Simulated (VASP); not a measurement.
# Cd (P6_3/mmc) in VASP: single point with r2SCAN

Aim: the single point of Cd with r2SCAN.

Program: VASP 6.6.1. These are calculated values, not measurements. Logs are shortened: lines on timing, memory, paths and dates and some standing lists are left out, and cuts for length are marked.

**1. The cell of the first run**

It takes space group P6_3/mmc (No. 194, hexagonal). Conventional cell: a = 2.989 Å, b = 2.989 Å, c = 5.626 Å, α = 90.00°, β = 90.00°, γ = 120.00°. Within 3.9 Å of Cd (site symmetry -6m2) lie 12 Cd at 2.99 to 3.30 Å.

**2. Single point, r2SCAN**

File POSCAR:

```
Cd
1.0
    2.9887499058      0.0000000000      0.0000000000
   -1.4943749529      2.5883333440      0.0000000000
    0.0000000000      0.0000000000      5.6259810244
Cd
2
Direct
    0.3333333333      0.6666666667      0.2500000000
    0.6666666667      0.3333333333      0.7500000000
```

File INCAR.step1:

```
SYSTEM = Cd
PREC = Accurate
ENCUT = 550
ISMEAR = -1
SIGMA = 0.08
LREAL = .FALSE.
LASPH = .TRUE.
NELM = 120
NBANDS = 19
GGA = PE
ALGO = Normal
EDIFF = 1E-5
LWAVE = .TRUE.
LCHARG = .FALSE.
GGA_COMPAT = .FALSE.
```

File INCAR.step2:

```
SYSTEM = Cd
PREC = Accurate
ENCUT = 550
EDIFF = 1E-6
ISMEAR = -1
SIGMA = 0.08
LREAL = .FALSE.
LASPH = .TRUE.
NELM = 120
ALGO = Normal
ISIF = 2
LWAVE = .FALSE.
LCHARG = .TRUE.
METAGGA = R2SCAN
LMIXTAU = .TRUE.
LELF = .TRUE.
LVHAR = .TRUE.
NBANDS = 19
ISTART = 1
GGA_COMPAT = .FALSE.
```

File KPOINTS:

```
regular mesh
0
G
  16 16 8
  0 0 0
```

Potentials or basis: VASP PAW PBE potentials, release 64 (Cd).

On the command line:

```bash
$ cat potpaw_PBE.64/Cd/POTCAR > POTCAR
$ cp INCAR.step1 INCAR
$ mpirun -np 1 vasp_std > vasp.out
$ cp INCAR.step2 INCAR
$ mpirun -np 1 vasp_std > vasp.out
```

OUTCAR:

```text
SYSTEM = Cd
   PREC = Accurate
   ENCUT = 550
   EDIFF = 1E-6
   ISMEAR = -1
   LREAL = .FALSE.
   LASPH = .TRUE.
   NELM = 120
   ISIF = 2
   METAGGA = R2SCAN
   ISTART = 1

 ion  position               nearest neighbor table
   1  0.333  0.667  0.250-   2 3.30   2 3.30   2 3.30   2 3.30   2 3.30   2 3.30
   2  0.667  0.333  0.750-   1 3.30   1 3.30   1 3.30   1 3.30   1 3.30   1 3.30

  LATTYP: Found a hexagonal cell.
 ALAT       =     2.9887499058
 C/A-ratio  =     1.8823860148

  Lattice vectors:

 A1 = (   2.9887499058,   0.0000000000,   0.0000000000)
 A2 = (  -1.4943749529,   2.5883333440,   0.0000000000)
 A3 = (   0.0000000000,   0.0000000000,   5.6259810244)

Analysis of symmetry for initial positions (statically):
=====================================================================
 Subroutine PRICEL returns:
 Original cell was already a primitive cell.

 Routine SETGRP: Setting up the symmetry group for a
 hexagonal supercell.

 Subroutine GETGRP returns: Found 24 space group operations
 (whereof 12 operations were pure point group operations)
 out of a pool of 24 trial point group operations.

The static configuration has the point symmetry D_3d.
 The point group associated with its full space group is D_6h.

Analysis of symmetry for dynamics (positions and initial velocities):
=====================================================================
 Subroutine PRICEL returns:
 Original cell was already a primitive cell.

 Routine SETGRP: Setting up the symmetry group for a
 hexagonal supercell.

 Subroutine GETGRP returns: Found 24 space group operations
 (whereof 12 operations were pure point group operations)
 out of a pool of 24 trial point group operations.

The dynamic configuration has the point symmetry D_3d.
 The point group associated with its full space group is D_6h.

 Subroutine INISYM returns: Found 24 space group operations
 (whereof 12 operations are pure point group operations),
 and found     1 'primitive' translations

----------------------------------------------------------------------------------------

                                     Primitive cell

  volume of cell :      43.5219

  direct lattice vectors                    reciprocal lattice vectors
     2.988749906  0.000000000  0.000000000     0.334588049  0.193174500  0.000000000
    -1.494374953  2.588333344  0.000000000     0.000000000  0.386349000  0.000000000
     0.000000000  0.000000000  5.625981024     0.000000000  0.000000000  0.177746778

  length of vectors
     2.988749906  2.988749906  5.625981024     0.386349000  0.386349000  0.177746778

  position of ions in fractional coordinates (direct lattice)
     0.333333333  0.666666667  0.250000000
     0.666666667  0.333333333  0.750000000

  ion indices of the primitive-cell ions
   primitive index   ion index
                 1           1
                 2           2

----------------------------------------------------------------------------------------

 KPOINTS: regular mesh

Automatic generation of k-mesh.
 Grid dimensions read from file:
 generate k-points for:   16   16    8

 Generating k-lattice:

  Cartesian coordinates                     Fractional coordinates (reciprocal lattice)
     0.020911753  0.012073406  0.000000000     0.062500000  0.000000000  0.000000000
     0.000000000  0.024146813  0.000000000     0.000000000  0.062500000  0.000000000
     0.000000000  0.000000000  0.022218347     0.000000000  0.000000000  0.125000000

  Length of vectors
     0.024146813  0.024146813  0.022218347

  Shift w.r.t. Gamma in fractional coordinates (k-lattice)
     0.000000000  0.000000000  0.000000000

 Subroutine IBZKPT returns following result:
 ===========================================

 Found    150 irreducible k-points:

 Following reciprocal coordinates:
            Coordinates               Weight
  0.000000  0.000000  0.000000      1.000000
  0.062500  0.000000  0.000000      6.000000
  0.125000  0.000000  0.000000      6.000000
  0.187500  0.000000  0.000000      6.000000
  0.250000  0.000000  0.000000      6.000000
  0.312500  0.000000  0.000000      6.000000
[... 16 lines left out ...]
  0.187500  0.187500  0.000000      6.000000
  0.250000  0.187500  0.000000     12.000000
 [... further k-points ...]
   k-points           NKPTS =    150   k-points in BZ     NKDIM =    150   number of bands    NBANDS=     19
   number of dos      NEDOS =    301   number of ions     NIONS =      2
   total plane-waves  NPLWV =  27648
   dimension x,y,z NGX =    24 NGY =   24 NGZ =   48
   dimension x,y,z NGXF=    48 NGYF=   48 NGZF=   96
   ions per type =               2
   NGX,Y,Z   is equivalent  to a cutoff of  13.35, 13.35, 14.18 a.u.
   NGXF,Y,Z  is equivalent  to a cutoff of  26.70, 26.70, 28.37 a.u.
 SYSTEM =  Cd
   PREC   = accura    normal or accurate (medium, high low for compatibility)
   ISTART =      1    job   : 0-new  1-cont  2-samecut
   ICHARG =      0    charge: 1-file 2-atom 10-const
   ISPIN  =      1    spin polarized calculation?
   LNONCOLLINEAR =      F non collinear calculations
   LSORBIT =      F    spin-orbit coupling
   LASPH  =      T    aspherical Exc in radial PAW
   ENCUT  =  550.0 eV  40.42 Ry    6.36 a.u.   5.72  5.72 10.76*2*pi/ulx,y,z
   NELM   =    120;   NELMIN=  2; NELMDL=  0     # of ELM steps
   EDIFF  = 0.1E-05   stopping-criterion for ELM
   LREAL  =      F    real-space projection
   EDIFFG = 0.1E-04   stopping-criterion for IOM
   NSW    =      0    number of steps for IOM
   IBRION =     -1    ionic relax: 0-MD 1-quasi-New 2-CG
   NFREE  =      0    steps in history (QN), initial steepest desc. (CG)
   ISIF   =      2    stress and relaxation
   ISYM   =      2    0-nonsym 1-usesym 2-fastsym
   POTIM  = 0.5000    time-step for ionic-motion
   TEBEG  =    0.0;   TEEND  =   0.0 temperature during run
   PSTRESS=    0.0 pullay stress
   NELECT =      24.0000    total number of electrons
   NUPDOWN=      -1.0000    fix difference up-down
   EMIN   =  10.00;   EMAX   =-10.00  energy-range for DOS
   EFERMI =   0.00;   METHOD = LEGACY
   ISMEAR =    -1;   SIGMA  =   0.08  broadening in eV -4-tet -1-fermi 0-gaus
   EFERMI_NEDOS =   21; number of points for ismear=-14 and -15
   IALGO  =     38    algorithm
   IMIX   =      4    mixing-type and parameters
     AMIX     =   0.40;   BMIX     =  1.00
     AMIX_MAG =   1.60;   BMIX_MAG =  1.00
  volume/ion in A,a.u.               =      21.76       146.85
  Fermi-wavevector in a.u.,A,eV,Ry     =   1.342484  2.536928 24.521293  1.802264
  Thomas-Fermi vector in A             =   2.470635
   LORBIT       =      0    0 simple, 1 ext, 2 COOP (PROOUT), +10 PAW based schemes
   METAGGA = R2SCAN    functional components
   LHFCALC =     F    Hartree Fock is set to
   AEXX    =    0.0000 exact exchange contribution
   IVDW    =     0    specifies the selected vdW correction
   LEPSILON=     F    determine dielectric tensor
   LRPA    =     F    only Hartree local field effects (RPA)
 non-spin polarized calculation
  energy-cutoff  :      550.00
  volume of cell :       43.52
 maximum number of plane-waves:      1305
 NGX is ok and might be reduce to    24

 number of electron      23.9999996 magnetization

 Free energy of the ion-electron system (eV)
  ---------------------------------------------------
  ext. energy  EPLUGINS =         0.00000000
  ---------------------------------------------------
  free energy    TOTEN  =       -40.20388887 eV

  energy without entropy =      -40.19635069  energy(sigma->0) =      -40.20011978

 E-fermi :   2.9026     XC(G=0): -11.7621

 val. band max:        2.8398121752   @ k =   0.3125   0.1250   0.0000
 cond. band min:       2.9283022302   @ k =   0.3750   0.0625   0.0000
 fundamental gap:      0.0884900549
 Fermi energy:         2.9025833827

 k-point     1 :       0.0000    0.0000    0.0000
  band No.  band energies     occupation
      1      -7.4573      2.00000
      2      -7.1782      2.00000
      3      -6.7913      2.00000
      4      -6.7913      2.00000
      5      -6.7395      2.00000
      6      -6.7395      2.00000
[... 11 lines left out ...]
     18      18.4279      0.00000
     19      19.1792      0.00000

 k-point     2 :       0.0625    0.0000    0.0000
  band No.  band energies     occupation
      1      -7.4159      2.00000
      2      -7.1402      2.00000
      3      -6.8069      2.00000
      4      -6.7547      2.00000
      5      -6.7542      2.00000
      6      -6.7041      2.00000
[... 11 lines left out ...]
     18      18.3571      0.00000
     19      19.6098      0.00000

 k-point     3 :       0.1250    0.0000    0.0000
  band No.  band energies     occupation
      1      -7.3155      2.00000
      2      -7.0625      2.00000
      3      -6.8478      2.00000
      4      -6.7749      2.00000
      5      -6.6490      2.00000
      6      -6.6022      2.00000
[... 11 lines left out ...]
     18      18.1106      0.00000
     19      18.9688      0.00000

 k-point     4 :       0.1875    0.0000    0.0000
  band No.  band energies     occupation
      1      -7.2552      2.00000
      2      -7.0028      2.00000
      3      -6.9005      2.00000
      4      -6.7086      2.00000
      5      -6.5687      2.00000
      6      -6.4869      2.00000
[... 11 lines left out ...]
     18      16.8689      0.00000
     19      16.9943      0.00000

 k-point     5 :       0.2500    0.0000    0.0000
  band No.  band energies     occupation
      1      -7.3112      2.00000
      2      -7.0801      2.00000
      3      -6.7928      2.00000
      4      -6.7679      2.00000
      5      -6.5586      2.00000
      6      -6.4722      2.00000
[... 11 lines left out ...]
     18      16.3031      0.00000
     19      16.5862      0.00000
[... 334 lines left out ...]
      2      -7.1958      2.00000
      3      -7.1615      2.00000
      4      -6.7300      2.00000
      5      -6.5939      2.00000
      6      -6.4920      2.00000
[... 11 lines left out ...]
     18      13.9439      0.00000
     19      14.8721      0.00000

 k-point    22 :       0.4375    0.1250    0.0000
  band No.  band energies     occupation
      1      -7.4334      2.00000
      2      -7.2161      2.00000
      3      -7.1890      2.00000
      4      -6.7319      2.00000
      5      -6.6195      2.00000
      6      -6.4601      2.00000
[... 11 lines left out ...]
     18      13.8156      0.00000
     19      14.7861      0.00000

 k-point    23 :       0.1875    0.1875    0.0000
  band No.  band energies     occupation
      1      -7.0833      2.00000
      2      -7.0445      2.00000
      3      -6.9103      2.00000
      4      -6.7599      2.00000
      5      -6.7019      2.00000
      6      -6.6250      2.00000
[... 11 lines left out ...]
     18      13.6893      0.00000
     19      14.4919      0.00000

 k-point    24 :       0.2500    0.1875    0.0000
  band No.  band energies     occupation
      1      -7.1497      2.00000
      2      -7.0215      2.00000
      3      -7.0084      2.00000
      4      -6.7470      2.00000
      5      -6.6780      2.00000
      6      -6.4988      2.00000
[... 11 lines left out ...]
     18      12.6955      0.00000
     19      13.7718      0.00000

 [... further k-points ...]

------------------------ aborting loop because EDIFF is reached ----------------------------------------

  FORCE on cell =-STRESS in cart. coord.  units (eV):
  Direction    XX          YY          ZZ          XY          YZ          ZX
  --------------------------------------------------------------------------------------
  -------------------------------------------------------------------------------------
  Total        0.1028885      0.1028885      0.0391330      0.0000000      0.0000000      0.0000000
  in kB        3.7876476      3.7876476      1.4406088      0.0000000      0.0000000      0.0000000
  external PRESSURE =       3.0053013 kB  Pullay stress =       0.0000000 kB

 VOLUME and BASIS-vectors are now :
 -----------------------------------------------------------------------------
  energy-cutoff  :      550.00
  volume of cell :       43.52
      direct lattice vectors                 reciprocal lattice vectors
     2.988749906  0.000000000  0.000000000     0.334588049  0.193174500  0.000000000
    -1.494374953  2.588333344  0.000000000     0.000000000  0.386349000  0.000000000
     0.000000000  0.000000000  5.625981024     0.000000000  0.000000000  0.177746778

 POSITION                                       TOTAL-FORCE (eV/Angst)
 -----------------------------------------------------------------------------------
     -0.00000      1.72556      1.40650        -0.000000      0.000000      0.000000
      1.49437      0.86278      4.21949         0.000000     -0.000000      0.000000
 -----------------------------------------------------------------------------------
    total drift:                                0.000000     -0.000000      0.000000

  FREE ENERGIE OF THE ION-ELECTRON SYSTEM (eV)
  ---------------------------------------------------
  free  energy   TOTEN  =       -40.2038888743 eV

  energy  without entropy=      -40.1963506869  energy(sigma->0) =      -40.20011978
```

It took 3.9 min on 1 thread of Intel Xeon (Emerald Rapids), shared host; peak memory 0.25 GiB.

Results:

```
Free energy            : -40.2039 eV
Pressure               : 0.3 GPa
Band gap on the k mesh : zero (bands 12 and 13 overlap by 3.99 eV)
```

Levels at points of the mesh, in eV from the Fermi level:
```csv
k point,band 8,band 9,band 10,band 11,band 12,band 13,band 14,band 15,band 16,band 17
"(0.00, 0.00, 0.00)",-9.18,-9.18,-8.93,-8.93,-3.18,-3.07,11.00,15.03,15.46,15.53
"(0.50, 0.00, 0.00)",-8.97,-8.65,-8.62,-2.44,-1.93,2.06,3.19,3.34,5.49,8.78
"(0.00, 0.00, 0.50)",-9.04,-9.04,-9.04,-7.63,-7.63,3.88,3.88,15.36,15.36,16.52
"(0.50, 0.00, 0.50)",-8.94,-8.63,-8.63,-1.64,-1.64,0.14,0.14,8.51,8.51,10.46
```

Caveat: the PAW data sets were made with another functional, which shifts forces and pressure a little.

The gap in the log of VASP goes by the Fermi energy; the results here count the filled bands.